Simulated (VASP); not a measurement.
**CaCu3C2: relaxation of cell and atoms with PBE**

The system is CaCu3C2.

```
Ca Cu C
1.0
    -2.75547    2.75547    3.07023
     2.75547   -2.75547    3.07023
     2.75547    2.75547   -3.07023
Ca Cu C
1 3 2
Cartesian
  0.0000 0.0000 0.0000
  0.0000 2.7555 0.0000
  2.7555 0.0000 0.0000
  0.0000 0.0000 3.0702
  0.0000 2.7555 1.5351
  2.7555 0.0000 1.5351
```

The cell was generated, and may not be a known phase.

| Item | Value |
| --- | --- |
| Program | VASP 6.6.1 |
| Task | relaxation of cell and atoms |
| Functional | PBE |
| Potentials or basis | VASP PAW PBE potentials, release 64 (Ca_sv, Cu, C) |
| Cutoff | 600 eV |
| k mesh | 4 × 4 × 4 |
| Occupations | gaussian, width 0.1 eV |
| Spin | no spin polarisation |
| Dipole correction | no |
| Further INCAR settings | ALGO = Normal; EDIFF = 1e-06; IBRION = 2; EDIFFG = -0.04; NSW = 90; ISIF = 3 |

```
Relaxed volume                        : 16.78 Å³/atom
Relaxed cell                          : a = 5.174 Å, b = 5.174 Å, c = 5.174 Å, α = 118.05°, β = 118.05°, γ = 93.41°
Space group after relaxing (to 0.1 Å) : I4/mmm (No. 139)
Energy gained by relaxing             : 727.8 meV/atom
Ionic steps                           : 12
Pressure after relaxing               : 0.0 GPa
Band gap on the k mesh                : zero (an odd number of electrons rules out a gap without spin polarisation)
```

The path:
| step | energy change (eV) | largest force (eV/Å) | pressure (GPa) | volume (Å³) |
| --- | --- | --- | --- | --- |
| 1 | 0.0000 | 0.0000 | 36.11 | 93.24 |
| 2 | 1.7062 | 0.0000 | -13.29 | 138.63 |
| 3 | -4.1088 | 0.0000 | -6.95 | 110.38 |
| 4 | -4.2707 | 0.0000 | -4.25 | 108.19 |
| 5 | -4.3075 | 0.0000 | -1.93 | 106.49 |
| 6 | -4.3075 | 0.0000 | -2.21 | 106.75 |
| 7 | -4.3498 | 0.0000 | -1.41 | 103.86 |
| 8 | -4.3667 | 0.0000 | -0.33 | 100.98 |
| 9 | -4.3668 | 0.0000 | -0.18 | 100.65 |
| 10 | -4.3668 | 0.0000 | -0.20 | 100.77 |
| 11 | -4.3666 | 0.0000 | 0.24 | 100.49 |
| 12 | -4.3671 | 0.0000 | 0.01 | 100.65 |

Final structure:
```
CELL_PARAMETERS angstrom
-2.66301 2.66301 3.54834
2.66301 -2.66301 3.54834
2.66301 2.66301 -3.54834
ATOMIC_POSITIONS crystal
Ca 0.00000 0.00000 0.00000
Cu 0.50000 0.00000 0.50000
Cu 0.00000 0.50000 0.50000
Cu 0.50000 0.50000 0.00000
C 0.75000 0.25000 0.50000
C 0.25000 0.75000 0.50000
```

Levels at points of the mesh, in eV from the Fermi level:
```csv
k point,band 23,band 24,band 25,band 26,band 27,band 28
"(0.00, 0.00, 0.00)",-0.62,-0.48,-0.48,0.60,0.60,1.24
"(0.50, 0.00, 0.00)",-1.60,-0.82,-0.74,-0.03,0.03,2.65
"(0.50, 0.50, 0.00)",-1.63,-1.03,-0.28,0.10,0.16,1.99
"(0.50, 0.50, 0.50)",-1.59,-1.20,-1.04,1.66,1.66,1.75
```

Wall time 8.9 min on 1 thread of Intel(R) Xeon(R) Platinum 8488C (Sapphire Rapids) (shared host), peak memory 0.28 GiB.

Caveat: the k points lie up to 0.37 Å⁻¹ apart in the final cell, too coarse for converged energies and pressures of a metal.
